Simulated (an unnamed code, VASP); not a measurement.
**Co in VASP and in the unnamed code**

```
Co
1.0
     2.47200    0.00000    0.00000
    -1.23600    2.14081    0.00000
     0.00000    0.00000    4.02114
Co
2
Direct
  0.66667 0.33333 0.75000
  0.33333 0.66667 0.25000
```

Alike in both runs: task single point; functional PBEsol; k mesh 10 × 10 × 6; occupations fermi-dirac, width 0.05 eV; collinear spin; fixed moment 8 μB.

|  | VASP | unnamed code |
| --- | --- | --- |
| version | VASP 6.6.1 | unnamed code |
| potentials or method | VASP PAW PBE potentials, release 64 (Co_sv) | unnamed-code PAW |
| plane-wave cutoff (eV) | 690 | 420 |
| valence electrons in the cell | 34 | 34 |

The unnamed code gave:

- net moment per atom (μB): 4.00
- size of the moment on the site where the two differ most (μB): 3.52

Problem. Estimate VASP's values.

Solution. net moment per atom (μB): 4.00; size of the moment on the site where the two differ most (μB): 3.33.

VASP's potentials were made for PBE, not for PBEsol. Site moments also hang on the region over which each program counts them.

Cost of the runs:

- unnamed code: 2.1 s of wall time on 2 threads of an Arm Neoverse V2, started by `dft run input.yaml --threads 2 --pin off --max-ram 5632MiB --backend cpu --events-out ev --progress --plain --runs-dir out`.

Each time is that of a single run on a shared host, so it is rough. A run may also have computed things that aren't shown. The unnamed code was a development build.
